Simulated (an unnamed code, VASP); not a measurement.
TaH4: VASP beside the unnamed code

Contents of INCAR:

```
PREC = Accurate
ENCUT = 500
EDIFF = 1E-7
ISMEAR = 0
SIGMA = 0.15
LREAL = F
LASPH = T
NELM = 120
ALGO = Normal
ISIF = 3
LWAVE = F
LCHARG = F
GGA = PE
IBRION = 2
NSW = 36
EDIFFG = -0.08
GGA_COMPAT = F
NELMIN = 4
```

File KPOINTS:

```
regular mesh
0
Gamma
  4 4 4
```

File POSCAR:

```
TaH4
1.0
   -2.6628460700      2.6628460700      1.6841317200
    2.6628460700     -2.6628460700      1.6841317200
    2.6628460700      2.6628460700     -1.6841317200
Ta H
1 4
Direct
    0.0000000000      0.0000000000      0.0000000000
    0.6000000000      0.8000000000      0.4000000000
    0.4000000000      0.2000000000      0.6000000000
    0.8000000000      0.4000000000      0.2000000000
    0.2000000000      0.6000000000      0.8000000000
```

Input for the unnamed code:

```yaml
crystal:
  lattice:
    - [-2.66284607, 2.66284607, 1.68413172]
    - [2.66284607, -2.66284607, 1.68413172]
    - [2.66284607, 2.66284607, -1.68413172]
  atoms:
    - { symbol: Ta, position: [0.0, 0.0, 0.0] }
    - { symbol: H, position: [0.6, 0.8, 0.4] }
    - { symbol: H, position: [0.4, 0.2, 0.6] }
    - { symbol: H, position: [0.8, 0.4, 0.2] }
    - { symbol: H, position: [0.2, 0.6, 0.8] }
basis:
  ecutwfc: 420
kpoints:
  mp_grid: { grid: [4, 4, 4] }
hamiltonian:
  xc: pbe
scf:
  occupations: { method: gaussian, width: 0.15 }
  lower_state_search: "off"
output:
  forces: true
  stress: true
  eigenvalues: true
relax:
  adjacent_minimum: "off"
  f_tol: 0.08
  max_steps: 16
  cell: { stress_tol: 0.8 }
```

Alike in both runs: task relaxation of cell and atoms; functional PBE; k mesh 4 × 4 × 4; occupations gaussian, width 0.15 eV; no spin polarisation.

```csv
,VASP,unnamed code
version,VASP 6.6.1,unnamed code
potentials or method,"VASP PAW PBE potentials, release 64 (Ta_pv, H), cutoff 500 eV","scalar-relativistic, plane waves, PAW"
valence electrons in the cell,15,17
```

```tsv
	VASP	unnamed code	unnamed code less VASP
gap on the k mesh at the Fermi level, each at its own relaxed structure (eV)	none	none	-
relaxed volume (Å³/atom)	6.00	6.03	+0.031
relaxed cell length with the largest relative difference (Å)	3.531	3.538	+0.0069
```

A gap of «none» marks a metal or a gap that the smearing closes. VASP's potentials hold 15 valence electrons a cell and the unnamed code's 17, so a difference there can come from the potentials and not from the codes.

The k mesh is coarse, so the values compare programs but aren't converged. Spin-orbit coupling is off throughout. Noted on VASP's run: the volume moved by over 15 %.

Run times:

|  | VASP | unnamed code |
| --- | --- | --- |
| wall time | not given | 4 s |
| run on | 1 core | 1 thread |
| processor | Intel Xeon 8259CL | AMD EPYC 9R45 (Zen 5) |
| launch command | `mpirun -np 1 vasp_std > vasp.out` | `dft run input.yaml --threads 1 --pin off --max-ram 2560MiB --backend cpu --events-out ev --progress --plain --runs-dir out` |

Each run was timed once on a host shared with other jobs, which can slow it. The unnamed code's time covers its whole relaxation, of 8 steps. The unnamed code was a development build. These times show the scale of the cost.
